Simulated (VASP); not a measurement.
# Ni (Fm-3m) in VASP: a series of runs

Aim: see how the results for Ni move with the level of theory and the settings. Levels: LDA, LDA+U. Tasks: single point.

Everything below comes from runs of VASP 6.6.1. Logs are shortened: lines on timing, memory, paths and dates and some standing lists are left out, and cuts for length are marked.

## 1. The cell of the first run

The structure is cubic, space group Fm-3m (No. 225). Conventional cell: a = 3.524 Å, b = 3.524 Å, c = 3.524 Å, α = 90.00°, β = 90.00°, γ = 90.00°. Ni (site symmetry m-3m) has 12 Ni at 2.49 Å within 3.3 Å.

## 2. Single point, LDA

File INCAR:

```
SYSTEM = Ni
PREC = Accurate
ENCUT = 520
EDIFF = 1E-6
ISMEAR = -1
SIGMA = 0.1
LREAL = .False.
LASPH = .True.
NELM = 80
ALGO = Normal
ISIF = 2
LWAVE = .False.
LCHARG = .False.
GGA = CA
NBANDS = 17
```

File KPOINTS:

```
Automatic mesh
0
Gamma
  12 12 9
  0 0 0
```

File POSCAR:

```
Ni
1.0
    0.0000000000     -1.7619350000      1.7619350000
    0.0000000000      1.7619350000      1.7619350000
   -3.5238700000      0.0000000000      0.0000000000
Ni
2
Direct
    0.0000000000      0.0000000000      0.0000000000
    0.5000000000      0.5000000000      0.5000000000
```

Potentials or basis: VASP PAW LDA potentials, release 64 (Ni).

Run with:

```sh
cat potpaw_LDA.64/Ni/POTCAR > POTCAR
mpirun -np 1 vasp_std > vasp.out
```

OUTCAR:

```text
SYSTEM = Ni
   PREC = Accurate
   ENCUT = 520
   EDIFF = 1E-6
   ISMEAR = -1
   LREAL = .False.
   LASPH = .True.
   NELM = 80
   ISIF = 2
   GGA = CA

 ion  position               nearest neighbor table
   1  0.000  0.000  0.000-   2 2.49   2 2.49   2 2.49   2 2.49   2 2.49   2 2.49   2 2.49   2 2.49

   2  0.500  0.500  0.500-   1 2.49   1 2.49   1 2.49   1 2.49   1 2.49   1 2.49   1 2.49   1 2.49

  LATTYP: Found a simple tetragonal cell.
 ALAT       =     2.4917523730
 C/A-ratio  =     1.4142135624

  Lattice vectors:

 A1 = (   0.0000000000,  -1.7619350000,   1.7619350000)
 A2 = (   0.0000000000,   1.7619350000,   1.7619350000)
 A3 = (  -3.5238700000,   0.0000000000,   0.0000000000)

Analysis of symmetry for initial positions (statically):
=====================================================================
 Subroutine PRICEL returns following result:

  LATTYP: Found a face centered cubic cell.
 ALAT       =     3.5238700000

  Lattice vectors:

 A1 = (   1.7619350000,   0.0000000000,  -1.7619350000)
 A2 = (   1.7619350000,  -1.7619350000,   0.0000000000)
 A3 = (   0.0000000000,  -1.7619350000,  -1.7619350000)

   2 primitive cells build up your supercell.

 Routine SETGRP: Setting up the symmetry group for a
 simple tetragonal supercell.

 Subroutine GETGRP returns: Found 16 space group operations
 (whereof 16 operations were pure point group operations)
 out of a pool of 16 trial point group operations.

The static configuration has the point symmetry D_4h.

Analysis of symmetry for dynamics (positions and initial velocities):
=====================================================================
 Subroutine PRICEL returns following result:

  LATTYP: Found a face centered cubic cell.
 ALAT       =     3.5238700000

  Lattice vectors:

 A1 = (   1.7619350000,   0.0000000000,  -1.7619350000)
 A2 = (   1.7619350000,  -1.7619350000,   0.0000000000)
 A3 = (   0.0000000000,  -1.7619350000,  -1.7619350000)

   2 primitive cells build up your supercell.

 Routine SETGRP: Setting up the symmetry group for a
 simple tetragonal supercell.

 Subroutine GETGRP returns: Found 16 space group operations
 (whereof 16 operations were pure point group operations)
 out of a pool of 16 trial point group operations.

The dynamic configuration has the point symmetry D_4h.

 Subroutine INISYM returns: Found 16 space group operations
 (whereof 16 operations are pure point group operations),
 and found     2 'primitive' translations

----------------------------------------------------------------------------------------

                                     Primitive cell

  volume of cell :      10.9396

  direct lattice vectors                    reciprocal lattice vectors
     1.761935000  0.000000000 -1.761935000     0.283778914  0.283778914 -0.283778914
     1.761935000 -1.761935000  0.000000000     0.283778914 -0.283778914  0.283778914
     0.000000000 -1.761935000 -1.761935000    -0.283778914 -0.283778914 -0.283778914

  length of vectors
     2.491752373  2.491752373  2.491752373     0.491519496  0.491519496  0.491519496

  position of ions in fractional coordinates (direct lattice)
     0.000000000  0.000000000  0.000000000

  ion indices of the primitive-cell ions
   primitive index   ion index
                 1           1

----------------------------------------------------------------------------------------

 KPOINTS: Automatic mesh

Automatic generation of k-mesh.
 Grid dimensions read from file:
 generate k-points for:   12   12    9

 Generating k-lattice:

  Cartesian coordinates                     Fractional coordinates (reciprocal lattice)
     0.000000000 -0.023648243  0.023648243     0.083333333  0.000000000  0.000000000
     0.000000000  0.023648243  0.023648243     0.000000000  0.083333333  0.000000000
    -0.031530990  0.000000000  0.000000000     0.000000000  0.000000000  0.111111111

  Length of vectors
     0.033443666  0.033443666  0.031530990

  Shift w.r.t. Gamma in fractional coordinates (k-lattice)
     0.000000000  0.000000000  0.000000000

 Subroutine IBZKPT returns following result:
 ===========================================

 Found    140 irreducible k-points:

 Following reciprocal coordinates:
            Coordinates               Weight
  0.000000  0.000000  0.000000      1.000000
  0.083333  0.000000  0.000000      4.000000
  0.166667  0.000000  0.000000      4.000000
  0.250000  0.000000  0.000000      4.000000
  0.333333  0.000000  0.000000      4.000000
  0.416667  0.000000  0.000000      4.000000
[... 16 lines left out ...]
  0.333333  0.333333  0.000000      4.000000
  0.416667  0.333333  0.000000      8.000000
 [... further k-points ...]
   k-points           NKPTS =    140   k-points in BZ     NKDIM =    140   number of bands    NBANDS=     17
   number of dos      NEDOS =    301   number of ions     NIONS =      2
   total plane-waves  NPLWV =  11200
   dimension x,y,z NGX =    20 NGY =   20 NGZ =   28
   dimension x,y,z NGXF=    40 NGYF=   40 NGZF=   56
   ions per type =               2
   NGX,Y,Z   is equivalent  to a cutoff of  13.34, 13.34, 13.21 a.u.
   NGXF,Y,Z  is equivalent  to a cutoff of  26.69, 26.69, 26.42 a.u.
 SYSTEM =  Ni
   PREC   = accura    normal or accurate (medium, high low for compatibility)
   ISTART =      0    job   : 0-new  1-cont  2-samecut
   ICHARG =      2    charge: 1-file 2-atom 10-const
   ISPIN  =      1    spin polarized calculation?
   LNONCOLLINEAR =      F non collinear calculations
   LSORBIT =      F    spin-orbit coupling
   LASPH  =      T    aspherical Exc in radial PAW
   ENCUT  =  520.0 eV  38.22 Ry    6.18 a.u.   4.63  4.63  6.55*2*pi/ulx,y,z
   NELM   =     80;   NELMIN=  2; NELMDL= -5     # of ELM steps
   EDIFF  = 0.1E-05   stopping-criterion for ELM
   LREAL  =      F    real-space projection
   EDIFFG = 0.1E-04   stopping-criterion for IOM
   NSW    =      0    number of steps for IOM
   IBRION =     -1    ionic relax: 0-MD 1-quasi-New 2-CG
   NFREE  =      0    steps in history (QN), initial steepest desc. (CG)
   ISIF   =      2    stress and relaxation
   ISYM   =      2    0-nonsym 1-usesym 2-fastsym
   POTIM  = 0.5000    time-step for ionic-motion
   TEBEG  =    0.0;   TEEND  =   0.0 temperature during run
   PSTRESS=    0.0 pullay stress
   NELECT =      20.0000    total number of electrons
   NUPDOWN=      -1.0000    fix difference up-down
   EMIN   =  10.00;   EMAX   =-10.00  energy-range for DOS
   EFERMI =   0.00;   METHOD = LEGACY
   ISMEAR =    -1;   SIGMA  =   0.10  broadening in eV -4-tet -1-fermi 0-gaus
   EFERMI_NEDOS =   21; number of points for ismear=-14 and -15
   IALGO  =     38    algorithm
   IMIX   =      4    mixing-type and parameters
     AMIX     =   0.40;   BMIX     =  1.00
     AMIX_MAG =   1.60;   BMIX_MAG =  1.00
  volume/ion in A,a.u.               =      10.94        73.82
  Fermi-wavevector in a.u.,A,eV,Ry     =   1.588821  3.002436 34.345893  2.524352
  Thomas-Fermi vector in A             =   2.687765
   LORBIT       =      0    0 simple, 1 ext, 2 COOP (PROOUT), +10 PAW based schemes
   GGA     = CA    functional components
   LHFCALC =     F    Hartree Fock is set to
   AEXX    =    0.0000 exact exchange contribution
   IVDW    =     0    specifies the selected vdW correction
   LEPSILON=     F    determine dielectric tensor
   LRPA    =     F    only Hartree local field effects (RPA)
 non-spin polarized calculation
  energy-cutoff  :      520.00
  volume of cell :       21.88
 maximum number of plane-waves:       605
 NGX is ok and might be reduce to    20
   NGX =  9   NGY =  9   NGZ = 13

 number of electron      19.9999989 magnetization

 Free energy of the ion-electron system (eV)
  ---------------------------------------------------
  ext. energy  EPLUGINS =         0.00000000
  ---------------------------------------------------
  free energy    TOTEN  =       -13.06937778 eV

  energy without entropy =      -12.89485467  energy(sigma->0) =      -12.98211622

 E-fermi :   8.8190     XC(G=0): -13.5790

 val. band max:        8.8179589178   @ k =   0.4167   0.0000   0.3333
 cond. band min:       8.8220429349   @ k =   0.2500   0.0000   0.3333
 fundamental gap:      0.0040840171
 Fermi energy:         8.8190112815

 k-point     1 :       0.0000    0.0000    0.0000
  band No.  band energies     occupation
      1       0.0220      2.00000
      2       4.5635      2.00000
      3       5.1209      2.00000
      4       6.9381      2.00000
      5       6.9392      2.00000
      6       6.9392      2.00000
[... 9 lines left out ...]
     16      28.8145      0.00000
     17      32.1954      0.00000

 k-point     2 :       0.0833    0.0000    0.0000
  band No.  band energies     occupation
      1       0.2024      2.00000
      2       4.6585      2.00000
      3       5.1805      2.00000
      4       6.8857      2.00000
      5       6.9773      2.00000
      6       6.9869      2.00000
[... 9 lines left out ...]
     16      29.5940      0.00000
     17      32.1441      0.00000

 k-point     3 :       0.1667    0.0000    0.0000
  band No.  band energies     occupation
      1       0.7329      2.00000
      2       4.9189      2.00000
      3       5.3459      2.00000
      4       6.7417      2.00000
      5       7.0887      2.00000
      6       7.0985      2.00000
[... 9 lines left out ...]
     16      30.1754      0.00000
     17      30.2246      0.00000

 k-point     4 :       0.2500    0.0000    0.0000
  band No.  band energies     occupation
      1       1.5781      2.00000
      2       5.2803      2.00000
      3       5.5675      2.00000
      4       6.5506      2.00000
      5       7.1624      2.00000
      6       7.2086      2.00000
[... 9 lines left out ...]
     16      27.7304      0.00000
     17      28.5367      0.00000
[... 343 lines left out ...]
      1       4.9416      2.00000
      2       4.9416      2.00000
      3       5.5979      2.00000
      4       5.5979      2.00000
      5       7.0951      2.00000
      6       7.0951      2.00000
[... 9 lines left out ...]
     16      22.3982      0.00000
     17      23.2612      0.00000

 k-point    23 :       0.3333    0.3333    0.0000
  band No.  band energies     occupation
      1       4.2034      2.00000
      2       5.1893      2.00000
      3       5.5475      2.00000
      4       5.6138      2.00000
      5       7.1338      2.00000
      6       7.9856      1.99952
[... 9 lines left out ...]
     16      24.6492      0.00000
     17      25.8242      0.00000

 k-point    24 :       0.4167    0.3333    0.0000
  band No.  band energies     occupation
      1       4.5296      2.00000
      2       4.9664      2.00000
      3       5.3945      2.00000
      4       5.4201      2.00000
      5       7.5809      1.99999
      6       8.1037      1.99844
[... 9 lines left out ...]
     16      22.4949      0.00000
     17      24.3267      0.00000

 [... further k-points ...]

------------------------ aborting loop because EDIFF is reached ----------------------------------------

  FORCE on cell =-STRESS in cart. coord.  units (eV):
  Direction    XX          YY          ZZ          XY          YZ          ZX
  --------------------------------------------------------------------------------------
  -------------------------------------------------------------------------------------
  Total       -2.4668526     -2.4875731     -2.4875731      0.0000000      0.0000000     -0.0000000
  in kB     -180.6442524   -182.1615841   -182.1615841      0.0000000      0.0000000     -0.0000000
  external PRESSURE =    -181.6558068 kB  Pullay stress =       0.0000000 kB

 VOLUME and BASIS-vectors are now :
 -----------------------------------------------------------------------------
  energy-cutoff  :      520.00
  volume of cell :       21.88
      direct lattice vectors                 reciprocal lattice vectors
     0.000000000 -1.761935000  1.761935000     0.000000000 -0.283778914  0.283778914
     0.000000000  1.761935000  1.761935000     0.000000000  0.283778914  0.283778914
    -3.523870000  0.000000000  0.000000000    -0.283778914  0.000000000  0.000000000

 POSITION                                       TOTAL-FORCE (eV/Angst)
 -----------------------------------------------------------------------------------
      0.00000      0.00000      0.00000         0.000000      0.000000     -0.000000
     -1.76194      0.00000      1.76194         0.000000     -0.000000      0.000000
 -----------------------------------------------------------------------------------
    total drift:                               -0.000000      0.000000      0.000000

  FREE ENERGIE OF THE ION-ELECTRON SYSTEM (eV)
  ---------------------------------------------------
  free  energy   TOTEN  =       -13.0693777773 eV

  energy  without entropy=      -12.8948546711  energy(sigma->0) =      -12.98211622
```

It took 71 s on 1 thread of Intel Xeon 8259CL, shared host; peak memory 0.15 GiB.

Results:

```yaml
Free_energy: -13.0694 eV
Pressure: -18.2 GPa
Band_gap_on_the_k_mesh: zero (bands 10 and 11 overlap by 0.63 eV)
```

Caveat: the cell stands under tension; the run has no spin polarisation.

## 3. Single point, LDA+U

File INCAR:

```
SYSTEM = Ni
ALGO = Normal ; EDIFF = 1E-6
ENCUT = 520 ; ISIF = 2
ISMEAR = -1 ; LASPH = .TRUE.
LCHARG = .FALSE. ; LDAU = .TRUE.
LDAUJ = 0 ; LDAUL = 2
LDAUPRINT = 1 ; LDAUTYPE = 2
LDAUU = 2 ; LMAXMIX = 4
LREAL = .FALSE. ; LWAVE = .FALSE.
NBANDS = 17 ; NELM = 150
PREC = Accurate ; SIGMA = 0.1
```

File KPOINTS:

```
k-points
0
G
  12 12 9
  0 0 0
```

POSCAR is that of step 2.

Potentials or basis: VASP PAW LDA potentials, release 64 (Ni).

Run with:

```sh
cat potpaw_LDA.64/Ni/POTCAR > POTCAR
mpirun -np 1 vasp_std > vasp.out
```

It took 70 s on 1 thread of Intel Xeon 8259CL, shared host; peak memory 0.15 GiB.

The run converged. Its results:

```
Free energy            : -10.3980 eV
Pressure               : -22.7 GPa
Band gap on the k mesh : zero (bands 10 and 11 overlap by 0.72 eV)
```

Levels at points of the mesh, in eV from the Fermi level:
```tsv
k point	band 6	band 7	band 8	band 9	band 10	band 11	band 12	band 13	band 14	band 15
(0.00, 0.00, 0.00)	-1.88	-0.86	-0.86	-0.12	0.16	0.16	3.02	9.64	15.31	15.31
(0.50, 0.00, 0.00)	-2.34	-1.30	-1.30	-0.79	-0.79	1.55	1.55	11.96	11.96	13.35
(0.50, 0.50, 0.00)	-0.12	0.16	0.16	0.16	0.16	3.02	3.02	9.64	9.64	15.31
```

Eigenvalues of the final occupation matrices:
```
    site  spin  trace               eigenvalues
site 1 d     1   4.23  0.82 0.82 0.82 0.88 0.88
site 1 d     2   4.23  0.82 0.82 0.82 0.88 0.88
site 2 d     1   4.23  0.82 0.82 0.82 0.88 0.88
site 2 d     2   4.23  0.82 0.82 0.82 0.88 0.88
```

Caveat: the cell stands under tension; the run has no spin polarisation; U without spin polarisation on a metal has little footing; the U is typed as a test and isn't derived for this compound.

## 4. Single point, LDA, collinear spin, ferromagnetic start

File INCAR:

```
PREC     = Accurate       # precision mode
ENCUT    = 520            # plane-wave cutoff, eV
EDIFF    = 1E-7           # SCF threshold, eV
ISMEAR   = -1             # smearing method
SIGMA    = 0.1            # smearing width, eV
LREAL    = False          # projectors in reciprocal space
LASPH    = True           # aspherical terms in the spheres
NELM     = 150            # most SCF steps
ALGO     = Normal         # electronic algorithm
ISIF     = 2              # what is computed and relaxed
LWAVE    = False          # write WAVECAR
LCHARG   = False          # write CHGCAR
ISPIN    = 2              # spin polarisation
MAGMOM   = 1.5 1.5        # initial moments
LORBIT   = 11             # projections on sites
LMAXMIX  = 4              # l up to which the mixer works
GGA      = CA             # functional
NBANDS   = 21             # bands
```

File KPOINTS:

```
regular mesh
0
Gamma
  12 12 9
```

POSCAR is that of step 3.

Run with:

```sh
cat potpaw_LDA.64/Ni/POTCAR > POTCAR
mpirun -np 1 vasp_std > vasp.out
```

Wall time 3.2 min (1 thread of Intel Xeon 8259CL, shared host); peak memory 0.19 GiB.

Results (log left out):

```yaml
Free_energy: -13.1069 eV
Pressure: -17.4 GPa
Net_moment: 1.14 μB per cell
Site_moments: Ni +0.57 μB
Valence_electrons_inside_the_program's_atomic_spheres: Ni 9.31
```

Stress tensor (GPa, compression positive):
```
-17.37   0.00   0.00
  0.00 -17.45   0.00
  0.00   0.00 -17.45
```

Levels at points of the mesh, in eV from the Fermi level:
Spin up:
```tsv
k point	band 7	band 8	band 9	band 10	band 11	band 12	band 13	band 14	band 15	band 16
(0.00, 0.00, 0.00)	-1.16	-1.16	-0.45	-0.31	-0.31	2.47	9.25	14.74	14.74	19.78
(0.50, 0.00, 0.00)	-1.59	-1.59	-1.24	-1.24	1.07	1.07	11.53	11.53	12.90	12.90
(0.50, 0.50, 0.00)	-0.31	-0.31	-0.31	-0.31	2.47	2.47	9.25	9.25	14.74	14.74
```
Spin down:
```tsv
k point	band 7	band 8	band 9	band 10	band 11	band 12	band 13	band 14
(0.00, 0.00, 0.00)	-0.62	-0.62	0.12	0.34	0.34	2.51	9.51	14.80
(0.50, 0.00, 0.00)	-1.08	-1.08	-0.62	-0.62	1.55	1.55	11.74	11.74
(0.50, 0.50, 0.00)	0.34	0.34	0.34	0.34	2.51	2.51	9.51	9.51
```

Caveat: the cell stands under tension.

## 5. Single point, LDA, collinear spin, ferromagnetic start

File INCAR:

```
SYSTEM = Ni
ALGO = Normal
EDIFF = 1E-6
ENCUT = 520
ISIF = 2
ISMEAR = -1
ISPIN = 2
LASPH = .True.
LCHARG = .True.
LELF = .True.
LMAXMIX = 4
LORBIT = 11
LREAL = .False.
LVHAR = .True.
LWAVE = .False.
MAGMOM = 1.5 1.5
NBANDS = 21
NELM = 150
PREC = Accurate
SIGMA = 0.1
```

File KPOINTS:

```
k-points
0
Gamma
  12 12 9
  0 0 0
```

POSCAR is that of step 4.

Run with:

```sh
cat potpaw_LDA.64/Ni/POTCAR > POTCAR
mpirun -np 1 vasp_std > vasp.out
```

Wall time 2.9 min (1 thread of Intel Xeon 8259CL, shared host); peak memory 0.2 GiB.

It converged, with:

```
Free energy                                           : -13.1069 eV
Pressure                                              : -17.4 GPa
Net moment                                            : 1.14 μB per cell
Site moments                                          : Ni +0.57 μB
Valence electrons inside the program's atomic spheres : Ni 9.31
```

Stress tensor (GPa, compression positive):
```
-17.34   0.00   0.00
  0.00 -17.42   0.00
  0.00   0.00 -17.42
```

Levels at points of the mesh, in eV from the Fermi level:
Spin up:
```csv
k point,band 9,band 10,band 11,band 12,band 13,band 14
"(0.00, 0.00, 0.00)",-0.45,-0.31,-0.31,2.47,9.25,14.74
"(0.50, 0.00, 0.00)",-1.24,-1.24,1.07,1.07,11.53,11.53
"(0.50, 0.50, 0.00)",-0.31,-0.31,2.47,2.47,9.25,9.25
```
Spin down:
```
           k point  band 7  band 8  band 9  band 10  band 11  band 12  band 13  band 14
(0.00, 0.00, 0.00)   -0.62   -0.62    0.12     0.34     0.34     2.51     9.51    14.80
(0.50, 0.00, 0.00)   -1.08   -1.08   -0.62    -0.62     1.55     1.55    11.74    11.74
(0.50, 0.50, 0.00)    0.34    0.34    0.34     0.34     2.51     2.51     9.51     9.51
```

Caveat: the cell stands under tension.

## 6. Single point, LDA, collinear spin, antiferromagnetic start

File INCAR:

```
SYSTEM = Ni
ALGO = Normal ; EDIFF = 1E-7
ENCUT = 520 ; ISIF = 2
ISMEAR = -1 ; ISPIN = 2
LASPH = .True. ; LCHARG = .False.
LMAXMIX = 4 ; LORBIT = 11
LREAL = .False. ; LWAVE = .False.
MAGMOM = 1.5 -1.5 ; NBANDS = 21
NELM = 150 ; PREC = Accurate
SIGMA = 0.1
```

KPOINTS is that of step 5.

POSCAR is that of step 5.

Potentials or basis: VASP PAW LDA potentials, release 64 (Ni).

Run with:

```sh
cat potpaw_LDA.64/Ni/POTCAR > POTCAR
mpirun -np 1 vasp_std > vasp.out
```

It took 3.1 min on 1 thread of Intel Xeon 8259CL, shared host; peak memory 0.2 GiB.

The run converged. Its results:

* Free energy: -13.0694 eV
* Pressure: -18.2 GPa
* Band gap on the k mesh: zero (filled and empty bands overlap)
* Net moment: 0.00 μB per cell
* Valence electrons inside the program's atomic spheres: Ni 9.31

Stress tensor (GPa, compression positive):
```
-18.06   0.00   0.00
  0.00 -18.21   0.00
  0.00   0.00 -18.21
```

Levels at points of the mesh, in eV from the Fermi level:
Spin up:
```
           k point  band 7  band 8  band 9  band 10  band 11  band 12  band 13  band 14
(0.00, 0.00, 0.00)   -0.76   -0.76   -0.04     0.14     0.14     2.60     9.50    14.88
(0.50, 0.00, 0.00)   -1.21   -1.21   -0.81    -0.81     1.43     1.43    11.75    11.75
(0.50, 0.50, 0.00)    0.14    0.14    0.14     0.14     2.60     2.60     9.50     9.50
```
Spin down:
```tsv
k point	band 7	band 8	band 9	band 10	band 11	band 12	band 13	band 14
(0.00, 0.00, 0.00)	-0.76	-0.76	-0.04	0.14	0.14	2.60	9.50	14.88
(0.50, 0.00, 0.00)	-1.21	-1.21	-0.81	-0.81	1.43	1.43	11.75	11.75
(0.50, 0.50, 0.00)	0.14	0.14	0.14	0.14	2.60	2.60	9.50	9.50
```

Caveat: the cell stands under tension; the moments typed at the start vanished in this run.

[end of part 1 of 2]
